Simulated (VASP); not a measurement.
Input of a VASP 6.6.1 run:

Contents of INCAR:

```
PREC     = Accurate       # precision mode
ENCUT    = 400            # plane-wave cutoff, eV
EDIFF    = 1E-8           # SCF threshold, eV
ISMEAR   = -1             # smearing method
SIGMA    = 0.03           # smearing width, eV
LREAL    = F              # projectors in reciprocal space
LASPH    = T              # aspherical terms in the spheres
NELM     = 120            # most SCF steps
ALGO     = Normal         # electronic algorithm
ISIF     = 2              # what is computed and relaxed
LWAVE    = F              # write WAVECAR
LCHARG   = F              # write CHGCAR
GGA      = PE             # functional
LEFG     = T            
NBANDS   = 16             # bands
GGA_COMPAT= F
```

File KPOINTS:

```
Automatic mesh
0
Gamma
  13 13 13
```

Contents of POSCAR:

```
AgBr
1.0
    0.0000000000      2.9204479494      2.9204479494
    2.9204479494      0.0000000000      2.9204479494
    2.9204479494      2.9204479494      0.0000000000
Ag Br
1 1
Direct
    0.0000000000      0.0000000000      0.0000000000
    0.5000000000      0.5000000000      0.5000000000
```

Potentials or basis: VASP PAW PBE potentials, release 64 (Ag, Br).

Command:

```console
$ cat potpaw_PBE.64/Ag/POTCAR potpaw_PBE.64/Br/POTCAR > POTCAR
$ mpirun -np 1 vasp_std > vasp.out
```

Question: Estimate the pressure.

Answer: -0.2 GPa.

Question: What does it give for the band gap on the k mesh?

Answer: 0.71 eV (least direct gap 2.44 eV).

Caveat: semilocal functionals underestimate gaps, and a narrow one can read as zero; an odd mesh through Γ misses points on the zone boundary, where band edges can lie.

The VASP run behind this (2 atoms in its input) took 1.9 min of wall time on one MPI rank of AMD EPYC 7R43 (Zen 3). The host was shared with other jobs, which can slow a run.
